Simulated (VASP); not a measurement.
Write the native input for VASP 6.6.1 that does the following.

```
Task                   : single point
Functional             : PBE
Potentials or basis    : VASP PAW PBE potentials, release 64 (Co)
Cutoff                 : 600 eV
k mesh                 : 4 × 4 × 2
Occupations            : gaussian, width 0.1 eV
Spin                   : non-collinear spin, typed start
Starting moments       : [[0.0, 0.0, 1.8], [0.0, 0.0, 1.8]] μB
Dipole correction      : no
Further INCAR settings : ALGO = Normal; EDIFF = 1e-06; NBANDS = 30
```

The structure of Co lies in POSCAR:

```
Co
1.0
    2.4997450613      0.0000000000      0.0000000000
   -1.2498725307      2.1648427258      0.0000000000
    0.0000000000      0.0000000000      4.0572248323
Co
2
Direct
    0.3333333330      0.6666666670      0.2500000000
    0.6666666670      0.3333333330      0.7500000000
```

These files were run (other wordings do the same):

INCAR

```
  PREC = Accurate
  ENCUT = 600
  EDIFF = 1E-6
  ISMEAR = 0
  SIGMA = 0.1
  LREAL = False
  LASPH = True
  NELM = 200
  ALGO = Normal
  ISIF = 2
  LWAVE = False
  LCHARG = True
  LNONCOLLINEAR = True
  MAGMOM = 0 0 1.8 0 0 1.8
  LORBIT = 11
  LMAXMIX = 4
  GGA = PE
  LVHAR = True
  NBANDS = 30
  GGA_COMPAT = False
```

KPOINTS

```
regular mesh
0
Gamma
  4 4 2
```

Potentials or basis: VASP PAW PBE potentials, release 64 (Co).

The run is started by

```bash
$ cat potpaw_PBE.64/Co/POTCAR > POTCAR
$ mpirun -np 1 vasp_ncl > vasp.out
```

It gave:

| Quantity | Value |
| --- | --- |
| Pressure | -1.4 GPa |
| Band gap on the k mesh | zero (bands 18 and 19 overlap by 2.17 eV) |
| Net moment | 3.37 μB per cell |
| Valence electrons inside the program's atomic spheres | Co 8.26 |

Caveat: the k points lie up to 0.77 Å⁻¹ apart, too coarse for converged energies and pressures of a metal.

It took 57 s on 1 thread of Intel Xeon 8481C (shared host), peak memory 0.2 GiB.
